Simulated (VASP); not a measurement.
# C2SO2 in VASP: notebook, part 2 of 2

VASP 6.6.1. Earlier steps stand in the parts before.

## Step 3: Single point, LDA

This run uses another cell than the first one, of 17.34 Å³/atom.

File INCAR:

```
SYSTEM = C2SO2
  ALGO = Normal
  EDIFF = 1E-6
  ENCUT = 1000
  GGA = CA
  GGA_COMPAT = .False.
  ISIF = 2
  ISMEAR = -1
  LASPH = .True.
  LCHARG = .True.
  LELF = .True.
  LREAL = Auto
  LVHAR = .True.
  LWAVE = .False.
  NBANDS = 52
  NELM = 120
  PREC = Accurate
  SIGMA = 0.02
```

File KPOINTS:

```
k-points
0
Gamma
  1 1 1
  0 0 0
```

File POSCAR:

```
C2SO2
1.0
    6.3832220000      0.0000000000      0.0000000000
    0.0000000000      6.3832220000      0.0000000000
    0.0000000000      0.0000000000      6.3832220000
O C S
6 6 3
Direct
    0.7823635149      0.6736879902      0.0474368587
   -0.1261431923      0.8992010618      0.6926126022
    0.0250187131      0.2281293052      0.6429981599
    0.7732928606      0.5345576262      0.6431704866
    0.6156765345      0.1315949845      0.8555867241
    0.2474142369      0.1246862478      0.3885341917
    0.6590715473      0.5619732480      0.1261431923
    0.0263816612      0.8245365742      0.6734843313
    0.1037250467      0.3104545009      0.7944263884
    0.9068774359      0.5226827455      0.5215861206
    0.5542185436      0.1094274960      0.6774321808
    0.1648227181      0.0883879646      0.2339414170
    0.5348552815      0.3965552193      0.2483855332
    0.2439520355      0.7364149328      0.6155512060
    0.2387195683      0.4227958858      0.9688680732
```

Potentials or basis: VASP PAW LDA potentials, release 64 (O_h, C_h, S).

Launch:

```
$ cat potpaw_LDA.64/O_h/POTCAR potpaw_LDA.64/C_h/POTCAR potpaw_LDA.64/S/POTCAR > POTCAR
$ mpirun -np 1 vasp_gam > vasp.out
```

OUTCAR:

```text
SYSTEM = C2SO2
   EDIFF = 1E-6
   ENCUT = 1000
   GGA = CA
   ISIF = 2
   ISMEAR = -1
   LASPH = .True.
   LREAL = Auto
   NELM = 120
   PREC = Accurate

 ion  position               nearest neighbor table
   1  0.782  0.674  0.047-   7 1.17
   2  0.874  0.899  0.693-   8 1.09
   3  0.025  0.228  0.643-   9 1.21
   4  0.773  0.535  0.643-  10 1.16
   5  0.616  0.132  0.856-  11 1.21
   6  0.247  0.125  0.389-  12 1.14
   7  0.659  0.562  0.126-   1 1.17  13 1.53
   8  0.026  0.825  0.673-   2 1.09  14 1.54
   9  0.104  0.310  0.794-   3 1.21  15 1.58
  10  0.907  0.523  0.522-   4 1.16
  11  0.554  0.109  0.677-   5 1.21
  12  0.165  0.088  0.234-   6 1.14
  13  0.535  0.397  0.248-   7 1.53  15 2.60
  14  0.244  0.736  0.616-   8 1.54
  15  0.239  0.423  0.969-   9 1.58  13 2.60

  LATTYP: Found a simple cubic cell.
 ALAT       =     6.3832220000

  Lattice vectors:

 A1 = (   6.3832220000,   0.0000000000,   0.0000000000)
 A2 = (   0.0000000000,   6.3832220000,   0.0000000000)
 A3 = (   0.0000000000,   0.0000000000,   6.3832220000)

Analysis of symmetry for initial positions (statically):
=====================================================================
 Subroutine PRICEL returns:
 Original cell was already a primitive cell.

 Routine SETGRP: Setting up the symmetry group for a
 simple cubic supercell.

 Subroutine GETGRP returns: Found  1 space group operations
 (whereof  1 operations were pure point group operations)
 out of a pool of 48 trial point group operations.

The static configuration has the point symmetry C_1 .

Analysis of symmetry for dynamics (positions and initial velocities):
=====================================================================
 Subroutine PRICEL returns:
 Original cell was already a primitive cell.

 Routine SETGRP: Setting up the symmetry group for a
 simple cubic supercell.

 Subroutine GETGRP returns: Found  1 space group operations
 (whereof  1 operations were pure point group operations)
 out of a pool of 48 trial point group operations.

The dynamic configuration has the point symmetry C_1 .

 Subroutine INISYM returns: Found  1 space group operations
 (whereof  1 operations are pure point group operations),
 and found     1 'primitive' translations

----------------------------------------------------------------------------------------

                                     Primitive cell

  volume of cell :     260.0877

  direct lattice vectors                    reciprocal lattice vectors
     6.383222000  0.000000000  0.000000000     0.156660696  0.000000000  0.000000000
     0.000000000  6.383222000  0.000000000     0.000000000  0.156660696  0.000000000
     0.000000000  0.000000000  6.383222000     0.000000000  0.000000000  0.156660696

[... 63 lines left out ...]

 Following reciprocal coordinates:
            Coordinates               Weight
  0.000000  0.000000  0.000000      1.000000
   k-points           NKPTS =      1   k-points in BZ     NKDIM =      1   number of bands    NBANDS=     52
   number of dos      NEDOS =    301   number of ions     NIONS =     15
   total plane-waves  NPLWV = 343000
   dimension x,y,z NGX =    70 NGY =   70 NGZ =   70
   dimension x,y,z NGXF=   140 NGYF=  140 NGZF=  140
   ions per type =               6   6   3
   NGX,Y,Z   is equivalent  to a cutoff of  18.23, 18.23, 18.23 a.u.
   NGXF,Y,Z  is equivalent  to a cutoff of  36.46, 36.46, 36.46 a.u.
 SYSTEM =  C2SO2
   PREC   = accura    normal or accurate (medium, high low for compatibility)
   ISTART =      0    job   : 0-new  1-cont  2-samecut
   ICHARG =      2    charge: 1-file 2-atom 10-const
   ISPIN  =      1    spin polarized calculation?
   LNONCOLLINEAR =      F non collinear calculations
   LSORBIT =      F    spin-orbit coupling
   LASPH  =      T    aspherical Exc in radial PAW
   ENCUT  = 1000.0 eV  73.50 Ry    8.57 a.u.  16.46 16.46 16.46*2*pi/ulx,y,z
   NELM   =    120;   NELMIN=  2; NELMDL= -5     # of ELM steps
   EDIFF  = 0.1E-05   stopping-criterion for ELM
   LREAL  =      T    real-space projection
   EDIFFG = 0.1E-04   stopping-criterion for IOM
   NSW    =      0    number of steps for IOM
   IBRION =     -1    ionic relax: 0-MD 1-quasi-New 2-CG
   NFREE  =      0    steps in history (QN), initial steepest desc. (CG)
   ISIF   =      2    stress and relaxation
   ISYM   =      2    0-nonsym 1-usesym 2-fastsym
   POTIM  = 0.5000    time-step for ionic-motion
   TEBEG  =    0.0;   TEEND  =   0.0 temperature during run
   PSTRESS=    0.0 pullay stress
   NELECT =      78.0000    total number of electrons
   NUPDOWN=      -1.0000    fix difference up-down
   EMIN   =  10.00;   EMAX   =-10.00  energy-range for DOS
   EFERMI =   0.00;   METHOD = LEGACY
   ISMEAR =    -1;   SIGMA  =   0.02  broadening in eV -4-tet -1-fermi 0-gaus
   EFERMI_NEDOS =   21; number of points for ismear=-14 and -15
   IALGO  =     38    algorithm
   IMIX   =      4    mixing-type and parameters
     AMIX     =   0.40;   BMIX     =  1.00
     AMIX_MAG =   1.60;   BMIX_MAG =  1.00
  volume/ion in A,a.u.               =      17.34       117.01
  Fermi-wavevector in a.u.,A,eV,Ry     =   1.095805  2.070770 16.337706  1.200788
  Thomas-Fermi vector in A             =   2.232135
   LORBIT       =      0    0 simple, 1 ext, 2 COOP (PROOUT), +10 PAW based schemes
   GGA     = CA    functional components
   LHFCALC =     F    Hartree Fock is set to
   AEXX    =    0.0000 exact exchange contribution
   IVDW    =     0    specifies the selected vdW correction
   LEPSILON=     F    determine dielectric tensor
   LRPA    =     F    only Hartree local field effects (RPA)
 non-spin polarized calculation
  energy-cutoff  :     1000.00
  volume of cell :      260.09
 maximum number of plane-waves:      9403
 NGX is ok and might be reduce to    70
   NGX = 33   NGY = 33   NGZ = 33

 number of electron      78.0000001 magnetization

 Free energy of the ion-electron system (eV)
  ---------------------------------------------------
  ext. energy  EPLUGINS =         0.00000000
  ---------------------------------------------------
  free energy    TOTEN  =      -108.74189341 eV

  energy without entropy =     -108.74189341  energy(sigma->0) =     -108.74189341

 E-fermi :   0.3459     XC(G=0):  -8.4234

 val. band max:       -0.1303165378   @ k =   0.0000   0.0000   0.0000
 cond. band min:       2.6997632320   @ k =   0.0000   0.0000   0.0000
 fundamental gap:      2.8300797698
 Fermi energy:         0.3459446127

 k-point     1 :       0.0000    0.0000    0.0000
  band No.  band energies     occupation
      1     -23.5922      2.00000
      2     -22.7931      2.00000
      3     -22.3554      2.00000
      4     -22.0111      2.00000
      5     -21.7780      2.00000
      6     -21.5084      2.00000
[... 43 lines left out ...]
     50       4.7885      0.00000
     51       5.3393      0.00000
 [bands above 51 left out]

------------------------ aborting loop because EDIFF is reached ----------------------------------------

  FORCE on cell =-STRESS in cart. coord.  units (eV):
  Direction    XX          YY          ZZ          XY          YZ          ZX
  --------------------------------------------------------------------------------------
  -------------------------------------------------------------------------------------
  Total       12.6042107     13.2301546     -5.1433150     -5.1532918     -4.0081726     -3.1610620
  in kB       77.6437301     81.4996334    -31.6835517    -31.7450100    -24.6909130    -19.4725915
  external PRESSURE =      42.4866039 kB  Pullay stress =       0.0000000 kB

 VOLUME and BASIS-vectors are now :
 -----------------------------------------------------------------------------
  energy-cutoff  :     1000.00
  volume of cell :      260.09
      direct lattice vectors                 reciprocal lattice vectors
     6.383222000  0.000000000  0.000000000     0.156660696  0.000000000  0.000000000
     0.000000000  6.383222000  0.000000000     0.000000000  0.156660696  0.000000000
     0.000000000  0.000000000  6.383222000     0.000000000  0.000000000  0.156660696

 POSITION                                       TOTAL-FORCE (eV/Angst)
 -----------------------------------------------------------------------------------
      4.99400      4.30030      0.30280        -1.269774     -0.244536      0.359266
      5.57802      5.73980      4.42110        -7.087257      3.022967      1.340234
      0.15970      1.45620      4.10440         1.318954      1.644204      4.075532
      4.93610      3.41220      4.10550         0.550331     -0.405168     -1.008115
      3.93000      0.84000      5.46140        -2.697226     -0.624679     -6.522910
      1.57930      0.79590      2.48010        -0.248338     -0.054562     -2.164000
      4.20700      3.58720      0.80520         2.215240      0.911229     -0.488779
      0.16840      5.26320      4.29900         7.595601     -2.257233     -1.334573
      0.66210      1.98170      5.07100        -0.165698     -1.117971     -2.107388
      5.78880      3.33640      3.32940        -2.369277     -0.349679     -0.039458
      3.53770      0.69850      4.32420         2.389970      1.058830      6.924206
      1.05210      0.56420      1.49330         0.329704     -0.334708      1.033054
      3.41410      2.53130      1.58550         0.245818     -0.320857      0.968745
      1.55720      4.70070      3.92920         1.000925     -0.066388      0.098618
      1.52380      2.69880      6.18450        -1.808973     -0.861449     -1.134432
 -----------------------------------------------------------------------------------
    total drift:                               -0.013981      0.012889     -0.016994

  FREE ENERGIE OF THE ION-ELECTRON SYSTEM (eV)
  ---------------------------------------------------
  free  energy   TOTEN  =      -108.7418934069 eV

  energy  without entropy=     -108.7418934069  energy(sigma->0) =     -108.74189341
```

Run time: 2.1 min. Hardware: 1 thread of AMD EPYC 7R43 (Zen 3), shared host; peak memory 0.46 GiB.

Results:

- Free energy: -108.7419 eV
- Pressure: 4.2 GPa
- Largest force: 8.036 eV/Å

Forces on the atoms (eV/Å):
```
O   -1.270 -0.245  0.359
O   -7.087  3.023  1.340
O    1.319  1.644  4.076
O    0.550 -0.405 -1.008
O   -2.697 -0.625 -6.523
O   -0.248 -0.055 -2.164
C    2.215  0.911 -0.489
C    7.596 -2.257 -1.335
C   -0.166 -1.118 -2.107
C   -2.369 -0.350 -0.039
C    2.390  1.059  6.924
C    0.330 -0.335  1.033
S    0.246 -0.321  0.969
S    1.001 -0.066  0.099
S   -1.809 -0.861 -1.134
```

Caveat: the k points lie up to 0.98 Å⁻¹ apart, too coarse for converged energies, forces and pressures; the atoms stand as in a frame of molecular dynamics.
